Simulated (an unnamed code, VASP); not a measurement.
## C: VASP beside the unnamed code

INCAR

```
SYSTEM = C
ALGO = Normal
EDIFF = 1E-8
ENCUT = 520
GGA = PE
ISIF = 2
ISMEAR = -1
LASPH = .True.
LCHARG = .False.
LEFG = .True.
LREAL = .False.
LWAVE = .False.
NBANDS = 11
NELM = 80
PREC = Accurate
SIGMA = 0.08
```

KPOINTS

```
k-points
0
Gamma
  20 20 20
  0 0 0
```

Contents of POSCAR:

```
C
1.0
   -0.0356680000      1.7655660000      1.7655660000
    1.7655660000     -0.0356680000      1.7655660000
    1.7655660000      1.7655660000     -0.0356680000
C
2
Direct
    0.5000000000      0.5000000000      0.5000000000
    0.7500000000      0.7500000000      0.7500000000
```

Input for the unnamed code:

```yaml
crystal:
  lattice:
    - [-0.035668, 1.765566, 1.765566]
    - [1.765566, -0.035668, 1.765566]
    - [1.765566, 1.765566, -0.035668]
  atoms:
    - { symbol: C, position: [0.5, 0.5, 0.5] }
    - { symbol: C, position: [0.75, 0.75, 0.75] }
kpoints:
  mp_grid: { grid: [20, 20, 20] }
scf:
  occupations: { method: fermi_dirac, width: 0.08 }
hamiltonian:
  xc: pbe
  pseudopotentials: { kind: all_electron, datasets: crystal }
output:
  forces: true
  stress: true
  eigenvalues: true
  efg: { contact_densities: true }
```

Change from the starting cell: equal xy, yz and zx shear strains of -2 %, crystal datasets.

Alike in both runs: task electric field gradients; functional PBE; k mesh 20 × 20 × 20; occupations fermi-dirac, width 0.08 eV; no spin polarisation.

|  | VASP | unnamed code |
| --- | --- | --- |
| version | VASP 6.6.1 | unnamed code |
| potentials or method | VASP PAW PBE potentials, release 64 (C), cutoff 520 eV | all-electron PAW with datasets made for the crystal, scalar-relativistic |

The unnamed code gave:

```
gap on the k mesh at the Fermi level (eV)                     : 4.11
pressure (GPa)                                                : 2.4
traceless stress, the component that is largest in VASP (GPa) : 11.63
rms of the force components (eV/Å)                            : 0.091
size of Vzz on the site where it differs most (V/Å²)          : 4.2
```

Q: What did VASP give for the same quantities?

A: gap on the k mesh at the Fermi level (eV): 4.10; pressure (GPa): 3.1; traceless stress, the component that is largest in VASP (GPa): 11.69; rms of the force components (eV/Å): 0.097; size of Vzz on the site where it differs most (V/Å²): 4.5.

Atom by atom the forces differ by 0.006 eV/Å (rms over components). The unnamed code ran all-electron here, and VASP with PAW potentials.

Run times:

- unnamed code: 17 s of wall time on 1 thread of an Intel Xeon 6975P-C (Granite Rapids), started by `dft run input.yaml --threads 1 --pin off --max-ram 3072MiB --backend cpu --events-out ev --progress --plain --runs-dir out`.

Each run was timed once on a host shared with other jobs, which can slow it. A time includes anything else that the run computed. The unnamed code was a development build. These times show the scale of the cost.
